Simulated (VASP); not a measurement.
HfMoC2: single point with PBE

The system is HfMoC2.

```
Hf Mo C
1.0
     3.26700   -0.04009    0.05179
    -0.04009    3.25460   -0.01129
     0.07279   -0.01586    4.50440
Hf Mo C
1 1 2
Cartesian
  0.0939 3.1737 4.4476
  1.7200 1.5842 2.2838
  3.3080 0.0124 2.1670
  1.5358 1.6722 0.1925
```

* Program: VASP 6.6.1
* Task: single point
* Functional: PBE
* Potentials or basis: VASP PAW PBE potentials, release 64 (Hf_pv, Mo_sv, C)
* Cutoff: 520 eV
* k mesh: 5 × 5 × 4
* Occupations: fermi-dirac, width 0.1 eV
* Spin: no spin polarisation
* Dipole correction: no
* Further INCAR settings: ALGO = Normal; EDIFF = 1e-06; NBANDS = 24

* Pressure: -8.4 GPa
* Largest force: 2.483 eV/Å
* Band gap on the k mesh: zero (band 16 reaches 9.56 eV, above the bottom of band 17 at 7.99 eV)

Forces in eV/Å, atoms in the order of the input:
```
Hf  -0.920  1.116 -0.027
Mo  -0.268  0.005 -0.230
C   -0.155 -0.184  2.124
C    1.343 -0.937 -1.867
```

Stress tensor (GPa, compression positive):
```
-12.95   0.31  -4.38
  0.31 -12.05   0.49
 -4.38   0.49  -0.28
```

Levels at points of the mesh, in eV from the Fermi level:
| k point | band 13 | band 14 | band 15 | band 16 | band 17 | band 18 | band 19 | band 20 |
| --- | --- | --- | --- | --- | --- | --- | --- | --- |
| (0.00, 0.00, 0.00) | -1.95 | -1.16 | -0.99 | -0.82 | -0.52 | 0.11 | 0.67 | 1.09 |
| (0.00, 0.00, 0.50) | -2.74 | -2.52 | -1.64 | -1.54 | -0.85 | -0.23 | 1.51 | 2.35 |

Run time: 23 s on 1 thread of Intel(R) Xeon(R) 6975P-C (Granite Rapids), on a shared host, peak memory 0.19 GiB.

Caveat: the k points lie up to 0.39 Å⁻¹ apart; spin-orbit coupling is left out, which moves the levels of the heavy elements; forces of over 1 eV/Å act on the atoms, so gaps and moduli don't describe the material at rest.
